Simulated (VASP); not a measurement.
# Ga2SnSe (P-6m2) in VASP: notebook

Ga2SnSe is run at these levels: PBE; tasks: single point, relaxation of cell and atoms.

All numbers are computed with VASP 6.6.1; they aren't measurements. Logs are shortened: lines on timing, memory, paths and dates and some standing lists are left out, and cuts for length are marked.

### Step 1. The cell of the first run

Symmetry: P-6m2, No. 187, hexagonal system. Conventional cell: a = 3.750 Å, b = 3.750 Å, c = 7.562 Å, α = 90.00°, β = 90.00°, γ = 120.00°. Within 3.6 Å of Ga (site symmetry 3m) lie 3 Se at 2.77 Å and 3 Sn at 2.99 Å and 1 Ga at 3.44 Å. Sn (site symmetry -6m2) has 6 Ga at 2.99 Å and 6 Sn at 3.75 Å within 3.9 Å. Within 3.6 Å of Se (site symmetry -6m2) lie 6 Ga at 2.77 Å.

The cell was generated, and may not be a known phase.

### Step 2. Single point, PBE

INCAR

```
ALGO = Normal ; EDIFF = 1E-6
ENCUT = 500 ; GGA = PE
GGA_COMPAT = F ; ISIF = 2
ISMEAR = 0 ; LASPH = T
LCHARG = F ; LREAL = F
LWAVE = F ; NBANDS = 31
NELM = 120 ; PREC = Accurate
SIGMA = 0.15
```

KPOINTS

```
k-points
0
Gamma
  4 4 3
```

POSCAR

```
Ga2SnSe
1.0
    3.7503352108      0.0000000027      0.0000000000
   -1.8751676077      3.2478855639      0.0000000000
    0.0000000000      0.0000000000      7.5617934639
Ga Sn Se
2 1 1
Direct
    0.0000000000      0.0000000000      0.7275417615
    0.0000000000      0.0000000000      0.2724582385
    0.3333333333      0.6666666667      0.0000000000
    0.6666666667      0.3333333333      0.5000000000
```

Potentials or basis: VASP PAW PBE potentials, release 64 (Ga_d, Sn_d, Se).

The run is started by

```console
$ cat potpaw_PBE.64/Ga_d/POTCAR potpaw_PBE.64/Sn_d/POTCAR potpaw_PBE.64/Se/POTCAR > POTCAR
$ mpirun -np 1 vasp_std > vasp.out
```

OUTCAR:

```text
EDIFF = 1E-6
   ENCUT = 500
   GGA = PE
   ISIF = 2
   ISMEAR = 0
   LASPH = T
   LREAL = F
   NELM = 120
   PREC = Accurate

 ion  position               nearest neighbor table
   1  0.000  0.000  0.728-   4 2.77   4 2.77   4 2.77   3 2.99   3 2.99   3 2.99
   2  0.000  0.000  0.272-   4 2.77   4 2.77   4 2.77   3 2.99   3 2.99   3 2.99
   3  0.333  0.667  0.000-   1 2.99   2 2.99   1 2.99   2 2.99   1 2.99   2 2.99
   4  0.667  0.333  0.500-   1 2.77   2 2.77   1 2.77   2 2.77   1 2.77   2 2.77

  LATTYP: Found a hexagonal cell.
 ALAT       =     3.7503352108
 C/A-ratio  =     2.0162980211

  Lattice vectors:

 A1 = (   3.7503352108,   0.0000000027,   0.0000000000)
 A2 = (  -1.8751676077,   3.2478855639,   0.0000000000)
 A3 = (   0.0000000000,   0.0000000000,   7.5617934639)

Analysis of symmetry for initial positions (statically):
=====================================================================
 Subroutine PRICEL returns:
 Original cell was already a primitive cell.

 Routine SETGRP: Setting up the symmetry group for a
 hexagonal supercell.

 Subroutine GETGRP returns: Found 12 space group operations
 (whereof 12 operations were pure point group operations)
 out of a pool of 24 trial point group operations.

The static configuration has the point symmetry D_3h.

Analysis of symmetry for dynamics (positions and initial velocities):
=====================================================================
 Subroutine PRICEL returns:
 Original cell was already a primitive cell.

 Routine SETGRP: Setting up the symmetry group for a
 hexagonal supercell.

 Subroutine GETGRP returns: Found 12 space group operations
 (whereof 12 operations were pure point group operations)
 out of a pool of 24 trial point group operations.

The dynamic configuration has the point symmetry D_3h.

 Subroutine INISYM returns: Found 12 space group operations
 (whereof 12 operations are pure point group operations),
 and found     1 'primitive' translations

----------------------------------------------------------------------------------------

                                     Primitive cell

  volume of cell :      92.1076

  direct lattice vectors                    reciprocal lattice vectors
     3.750335211  0.000000003  0.000000000     0.266642831  0.153946311  0.000000000
    -1.875167608  3.247885564  0.000000000    -0.000000000  0.307892621  0.000000000
     0.000000000  0.000000000  7.561793464     0.000000000  0.000000000  0.132243760

  length of vectors
     3.750335211  3.750335211  7.561793464     0.307892621  0.307892621  0.132243760

  position of ions in fractional coordinates (direct lattice)
     0.000000000  0.000000000  0.727541761
     0.000000000  0.000000000  0.272458239
     0.333333333  0.666666667  0.000000000
     0.666666667  0.333333333  0.500000000

  ion indices of the primitive-cell ions
   primitive index   ion index
                 1           1
                 2           2
                 3           3
                 4           4

----------------------------------------------------------------------------------------

 KPOINTS: k-points

Automatic generation of k-mesh.
 Grid dimensions read from file:
 generate k-points for:    4    4    3

 Generating k-lattice:

  Cartesian coordinates                     Fractional coordinates (reciprocal lattice)
     0.066660708  0.038486578  0.000000000     0.250000000  0.000000000  0.000000000
    -0.000000000  0.076973155  0.000000000    -0.000000000  0.250000000  0.000000000
     0.000000000  0.000000000  0.044081253     0.000000000  0.000000000  0.333333333

  Length of vectors
     0.076973155  0.076973155  0.044081253

  Shift w.r.t. Gamma in fractional coordinates (k-lattice)
     0.000000000  0.000000000  0.000000000

 Subroutine IBZKPT returns following result:
 ===========================================

 Found      8 irreducible k-points:

 Following reciprocal coordinates:
            Coordinates               Weight
  0.000000  0.000000  0.000000      1.000000
  0.250000  0.000000  0.000000      6.000000
  0.500000  0.000000  0.000000      3.000000
  0.250000  0.250000  0.000000      6.000000
  0.000000  0.000000  0.333333      2.000000
  0.250000  0.000000  0.333333     12.000000
  0.500000  0.000000  0.333333      6.000000
  0.250000  0.250000  0.333333     12.000000
   k-points           NKPTS =      8   k-points in BZ     NKDIM =      8   number of bands    NBANDS=     31
   number of dos      NEDOS =    301   number of ions     NIONS =      4
   total plane-waves  NPLWV =  43904
   dimension x,y,z NGX =    28 NGY =   28 NGZ =   56
   dimension x,y,z NGXF=    56 NGYF=   56 NGZF=  112
   ions per type =               2   1   1
   NGX,Y,Z   is equivalent  to a cutoff of  12.41, 12.41, 12.31 a.u.
   NGXF,Y,Z  is equivalent  to a cutoff of  24.82, 24.82, 24.62 a.u.
 SYSTEM =  unknown system
   PREC   = accura    normal or accurate (medium, high low for compatibility)
[... 42 lines left out ...]
  volume of cell :       92.11
 maximum number of plane-waves:      2370
 NGX is ok and might be reduce to    28

 number of electron      45.9999968 magnetization

 Free energy of the ion-electron system (eV)
  ---------------------------------------------------
  ext. energy  EPLUGINS =         0.00000000
  ---------------------------------------------------
  free energy    TOTEN  =       -13.72414397 eV

  energy without entropy =      -13.71519826  energy(sigma->0) =      -13.71967111

 E-fermi :   5.8944     XC(G=0): -10.2167

 val. band max:        5.8365284898   @ k =   0.0000   0.0000   0.3333
 cond. band min:       6.0795848229   @ k =   0.2500   0.0000   0.3333
 fundamental gap:      0.2430563331
 Fermi energy:         5.8943508145

 k-point     1 :       0.0000    0.0000    0.0000
  band No.  band energies     occupation
      1     -15.8130      2.00000
      2     -15.8130      2.00000
      3     -15.7558      2.00000
      4     -15.7507      2.00000
      5     -15.7507      2.00000
      6      -9.3494      2.00000
[... 23 lines left out ...]
     30      11.1129      0.00000
     31      11.7890      0.00000

 k-point     2 :       0.2500    0.0000    0.0000
  band No.  band energies     occupation
      1     -15.8174      2.00000
      2     -15.7866      2.00000
      3     -15.7650      2.00000
      4     -15.7542      2.00000
      5     -15.7398      2.00000
      6      -9.4416      2.00000
[... 23 lines left out ...]
     30      12.3180      0.00000
     31      12.5447      0.00000

 k-point     3 :       0.5000    0.0000    0.0000
  band No.  band energies     occupation
      1     -15.8238      2.00000
      2     -15.7791      2.00000
      3     -15.7600      2.00000
      4     -15.7576      2.00000
      5     -15.7221      2.00000
      6      -9.4981      2.00000
[... 23 lines left out ...]
     30      10.8260      0.00000
     31      12.5394      0.00000

 k-point     4 :       0.2500    0.2500    0.0000
  band No.  band energies     occupation
      1     -15.8043      2.00000
      2     -15.7771      2.00000
      3     -15.7738      2.00000
      4     -15.7629      2.00000
      5     -15.7246      2.00000
      6      -9.4833      2.00000
[... 23 lines left out ...]
     30      11.7037      0.00000
     31      12.6974      0.00000

 k-point     5 :       0.0000    0.0000    0.3333
  band No.  band energies     occupation
      1     -15.8130      2.00000
      2     -15.8130      2.00000
      3     -15.7558      2.00000
      4     -15.7507      2.00000
      5     -15.7507      2.00000
      6      -9.3460      2.00000
[... 23 lines left out ...]
     30      11.3347      0.00000
     31      11.9793      0.00000

 k-point     6 :       0.2500    0.0000    0.3333
  band No.  band energies     occupation
      1     -15.8174      2.00000
      2     -15.7866      2.00000
      3     -15.7650      2.00000
      4     -15.7542      2.00000
      5     -15.7397      2.00000
      6      -9.4369      2.00000
[... 23 lines left out ...]
     30      11.9665      0.00000
     31      11.9740      0.00000

 k-point     7 :       0.5000    0.0000    0.3333
  band No.  band energies     occupation
      1     -15.8237      2.00000
      2     -15.7791      2.00000
      3     -15.7600      2.00000
      4     -15.7576      2.00000
      5     -15.7221      2.00000
      6      -9.4921      2.00000
[... 23 lines left out ...]
     30      12.0071      0.00000
     31      12.3655      0.00000

 k-point     8 :       0.2500    0.2500    0.3333
  band No.  band energies     occupation
      1     -15.8043      2.00000
      2     -15.7771      2.00000
      3     -15.7738      2.00000
      4     -15.7629      2.00000
      5     -15.7246      2.00000
      6      -9.4786      2.00000
[... 23 lines left out ...]
     30      12.9903      0.00000
     31      13.3505      0.00000

------------------------ aborting loop because EDIFF is reached ----------------------------------------

  FORCE on cell =-STRESS in cart. coord.  units (eV):
  Direction    XX          YY          ZZ          XY          YZ          ZX
  --------------------------------------------------------------------------------------
  -------------------------------------------------------------------------------------
  Total        0.1962902      0.1962902      0.2387747      0.0000000     -0.0000000      0.0000000
  in kB        3.4143931      3.4143931      4.1533950      0.0000000     -0.0000000      0.0000000
  external PRESSURE =       3.6607271 kB  Pullay stress =       0.0000000 kB

 VOLUME and BASIS-vectors are now :
 -----------------------------------------------------------------------------
  energy-cutoff  :      500.00
  volume of cell :       92.11
      direct lattice vectors                 reciprocal lattice vectors
     3.750335211  0.000000003  0.000000000     0.266642831  0.153946311  0.000000000
    -1.875167608  3.247885564  0.000000000    -0.000000000  0.307892621  0.000000000
     0.000000000  0.000000000  7.561793464     0.000000000  0.000000000  0.132243760

 POSITION                                       TOTAL-FORCE (eV/Angst)
 -----------------------------------------------------------------------------------
      0.00000      0.00000      5.50152        -0.000000     -0.000000     -0.005587
      0.00000      0.00000      2.06027        -0.000000     -0.000000      0.005587
     -0.00000      2.16526      0.00000        -0.000000      0.000000      0.000000
      1.87517      1.08263      3.78090         0.000000     -0.000000      0.000000
 -----------------------------------------------------------------------------------
    total drift:                                0.000000     -0.000000     -0.000000

  FREE ENERGIE OF THE ION-ELECTRON SYSTEM (eV)
  ---------------------------------------------------
  free  energy   TOTEN  =       -13.7241439706 eV

  energy  without entropy=      -13.7151982584  energy(sigma->0) =      -13.71967111
```

It took 26 s on 1 thread of Intel Xeon (Emerald Rapids), shared host; peak memory 0.2 GiB.

What came out:

```yaml
Free_energy: -13.7241 eV
Pressure: 0.4 GPa
Largest_force: 0.006 eV/Å
Band_gap_on_the_k_mesh: zero (bands 23 and 24 overlap by 4.26 eV)
```

Forces in eV/Å, atoms in the order of the input:
```
Ga   0.000  0.000 -0.006
Ga   0.000  0.000  0.006
Sn   0.000  0.000  0.000
Se   0.000  0.000  0.000
```

Caveat: the k points lie up to 0.48 Å⁻¹ apart, too coarse for converged energies and pressures of a metal; spin-orbit coupling is left out, which moves the levels of the heavy elements.

### Step 3. Relaxation of cell and atoms, PBE

This run uses another cell than the first one, of 18.91 Å³/atom.

INCAR

```
SYSTEM = Ga2SnSe
ALGO     = Normal         ! electronic algorithm
EDIFF    = 1E-7           ! SCF threshold, eV
EDIFFG   = -0.08          ! ionic threshold
ENCUT    = 500            ! plane-wave cutoff, eV
GGA      = PE             ! functional
GGA_COMPAT= .False.      
IBRION   = 2              ! ionic algorithm
ISIF     = 3              ! what is computed and relaxed
ISMEAR   = 0              ! smearing method
LASPH    = .True.         ! aspherical terms in the spheres
LCHARG   = .False.        ! write CHGCAR
LREAL    = .False.        ! projectors in reciprocal space
LWAVE    = .False.        ! write WAVECAR
NELM     = 120            ! most SCF steps
NELMIN   = 4            
NSW      = 36             ! ionic steps
PREC     = Accurate       ! precision mode
SIGMA    = 0.15           ! smearing width, eV
```

KPOINTS

```
k-points
0
Gamma
  4 4 3
  0 0 0
```

POSCAR

```
Ga2SnSe
1.0
    4.0182556300      0.0000000000      0.0000000000
   -2.0091278200      3.4799114600      0.0000000000
    0.0000000000      0.0000000000      5.4087954200
Ga Sn Se
2 1 1
Direct
    0.0000000000      0.0000000000      0.7504820200
    0.0000000000      0.0000000000      0.2495179800
    0.3333333300      0.6666666700      0.0000000000
    0.6666666700      0.3333333300      0.5000000000
```

Potentials or basis: VASP PAW PBE potentials, release 64 (Ga_d, Sn_d, Se).

The run is started by

```console
$ cat potpaw_PBE.64/Ga_d/POTCAR potpaw_PBE.64/Sn_d/POTCAR potpaw_PBE.64/Se/POTCAR > POTCAR
$ mpirun -np 1 vasp_std > vasp.out
```

Run time: 4.2 min. Hardware: 1 thread of Intel Xeon 8481C, shared host; peak memory 0.2 GiB.

The run converged. Its results:

| Quantity | Value |
| --- | --- |
| Free energy | -13.6936 eV |
| Relaxed volume | 23.09 Å³/atom |
| Relaxed cell | a = 3.764 Å, b = 3.764 Å, c = 7.529 Å, α = 90.00°, β = 90.00°, γ = 120.00° |
| Space group after relaxing (to 0.1 Å) | P-6m2 (No. 187) |
| Energy gained by relaxing | 425.7 meV/atom |
| Ionic steps | 16 |
| Pressure after relaxing | 0.1 GPa |
| Largest force after relaxing | 0.034 eV/Å |
| Band gap on the k mesh | zero (bands 23 and 24 overlap by 4.18 eV) |

Forces in eV/Å, atoms in the order of the input:
```
Ga   0.000  0.000 -0.034
Ga   0.000  0.000  0.034
Sn   0.000  0.000  0.000
Se   0.000  0.000  0.000
```

Stress tensor (GPa, compression positive):
```
0.00 0.00 0.00
0.00 0.00 0.00
0.00 0.00 0.22
```

Step by step:
| step | energy change (eV) | largest force (eV/Å) | pressure (GPa) | volume (Å³) |
| --- | --- | --- | --- | --- |
| 1 | 0.0000 | 0.5711 | 18.41 | 75.63 |
| 2 | -0.9316 | 0.2043 | -2.20 | 101.96 |
| 3 | -0.9667 | 0.0757 | -0.10 | 96.04 |
| 4 | -0.9671 | 0.0947 | -0.38 | 96.73 |
| 5 | -1.0549 | 0.1323 | -0.56 | 96.92 |
| 6 | -1.2781 | 0.3437 | -1.22 | 96.90 |
| 7 | -1.4454 | 1.2430 | -1.58 | 94.39 |
| 8 | -1.4703 | 0.7079 | -1.87 | 95.93 |
| 9 | -1.5774 | 0.7877 | 0.20 | 91.63 |
| 10 | -1.5789 | 0.6308 | 3.60 | 85.89 |
| 11 | -1.6073 | 0.7092 | 1.80 | 88.64 |
| 12 | -1.6689 | 0.2661 | 1.48 | 89.20 |
| 13 | -1.6697 | 0.2168 | 1.49 | 89.26 |
| 14 | -1.6995 | 0.1504 | -0.20 | 92.54 |
| 15 | -1.6999 | 0.1421 | -0.37 | 92.95 |
| 16 | -1.7028 | 0.0344 | 0.08 | 92.37 |

Final structure:
```
CELL_PARAMETERS angstrom
3.76366 0.00000 0.00000
-1.88183 3.25943 0.00000
0.00000 0.00000 7.52939
ATOMIC_POSITIONS crystal
Ga 0.00000 0.00000 0.72833
Ga 0.00000 0.00000 0.27167
Sn 0.33333 0.66667 0.00000
Se 0.66667 0.33333 0.50000
```

Levels at points of the mesh, in eV from the Fermi level:
| k point | band 18 | band 19 | band 20 | band 21 | band 22 | band 23 | band 24 | band 25 | band 26 | band 27 |
| --- | --- | --- | --- | --- | --- | --- | --- | --- | --- | --- |
| (0.00, 0.00, 0.00) | -8.28 | -2.48 | -2.35 | -1.61 | -1.61 | 2.73 | 2.73 | 3.06 | 4.52 | 4.52 |
| (0.50, 0.00, 0.00) | -6.31 | -5.44 | -4.85 | -4.34 | -2.86 | 0.26 | 0.49 | 1.04 | 2.24 | 2.58 |

Caveat: the k points lie up to 0.48 Å⁻¹ apart in the final cell, too coarse for converged energies and pressures of a metal; the volume moved by over 15 % at a fixed basis, so the end points are rough; spin-orbit coupling is left out, which moves the levels of the heavy elements; the relaxation stopped at a loose force limit of 0.08 eV/Å, so its end isn't a converged minimum.

### Step 4. Single point, PBE

INCAR

```
SYSTEM = Ga2SnSe
ALGO = Normal ; EDIFF = 1E-6
ENCUT = 500 ; GGA = PE
GGA_COMPAT = .False. ; ISIF = 2
ISMEAR = 0 ; LASPH = .True.
LCHARG = .False. ; LREAL = .False.
LWAVE = .False. ; NBANDS = 31
NELM = 120 ; PREC = Accurate
SIGMA = 0.1
```

KPOINTS

```
k-points
0
Gamma
  6 6 2
  0 0 0
```

POSCAR

```
Ga2SnSe
1.0
    3.7503352108      0.0000000000      0.0000000000
   -1.8751676054      3.2478855653      0.0000000000
    0.0000000000      0.0000000000      7.5617934639
Ga Sn Se
2 1 1
Direct
    0.0000000000      0.0000000000      0.7275417615
    0.0000000000      0.0000000000      0.2724582385
    0.3333333333      0.6666666667      0.0000000000
    0.6666666667      0.3333333333      0.5000000000
```

The run is started by

```console
$ cat potpaw_PBE.64/Ga_d/POTCAR potpaw_PBE.64/Sn_d/POTCAR potpaw_PBE.64/Se/POTCAR > POTCAR
$ mpirun -np 1 vasp_std > vasp.out
```

Wall time 34 s (1 thread of Intel Xeon 8481C, shared host); peak memory 0.21 GiB.

It converged, with:

```
Free energy            : -13.5765 eV
Pressure               : 0.8 GPa
Largest force          : 0.060 eV/Å
Band gap on the k mesh : zero (bands 23 and 24 overlap by 5.03 eV)
```

Forces on the atoms (eV/Å):
```
Ga   0.000  0.000  0.060
Ga   0.000  0.000 -0.060
Sn   0.000  0.000  0.000
Se   0.000  0.000  0.000
```

Stress tensor (GPa, compression positive):
```
 1.47  0.00  0.00
 0.00  1.47  0.00
 0.00  0.00 -0.69
```

Levels at points of the mesh, in eV from the Fermi level:
| k point | band 20 | band 21 | band 22 | band 23 | band 24 | band 25 |
| --- | --- | --- | --- | --- | --- | --- |
| (0.00, 0.00, 0.00) | -2.21 | -1.41 | -1.41 | 3.01 | 3.01 | 3.22 |
| (0.50, 0.00, 0.00) | -4.66 | -4.14 | -2.67 | 0.47 | 0.66 | 1.28 |
| (0.00, 0.00, 0.50) | -1.41 | -1.41 | 0.77 | 1.82 | 3.15 | 3.15 |
| (0.50, 0.00, 0.50) | -2.95 | -2.61 | -2.20 | -1.70 | -1.38 | 0.61 |

Caveat: the k points lie up to 0.42 Å⁻¹ apart, too coarse for converged energies and pressures of a metal; spin-orbit coupling is left out, which moves the levels of the heavy elements.

### Step 5. Summary

```csv
task,cell,k mesh,smearing,gap on the mesh (eV),pressure (GPa),largest force (eV/Å)
single point,"a = 3.750, b = 3.750, c = 7.562 Å, angles 90.0, 90.0, 120.0°, 4 atoms, atomic positions A",4 × 4 × 3,gaussian 0.15 eV,none,0.4,0.01
relaxation of cell and atoms,"relaxed from a = 4.018, b = 4.018, c = 5.409 Å, angles 90.0, 90.0, 120.0°, 4 atoms, atomic positions B",4 × 4 × 3,gaussian 0.15 eV,none,0.1,0.03
single point,"a = 3.750, b = 3.750, c = 7.562 Å, angles 90.0, 90.0, 120.0°, 4 atoms, atomic positions A",6 × 6 × 2,gaussian 0.1 eV,none,0.8,0.06
```

Alike in all rows: level PBE; potentials or basis VASP PAW PBE potentials, release 64 (Ga_d, Sn_d, Se); no spin polarisation; cutoff (eV) 500.

Caveats: all runs use coarse meshes; spin-orbit coupling is left out, which moves the levels of the heavy elements; the volume moved by over 15 % at a fixed basis, so the end points are rough (at least some runs); the relaxation stopped at a loose force limit of 0.08 eV/Å, so its end isn't a converged minimum (at least some runs).

Total energies depend on the potentials used, so only differences within one code and one set of settings carry meaning.

The gap in the log of VASP goes by the Fermi energy; the results here count the filled bands.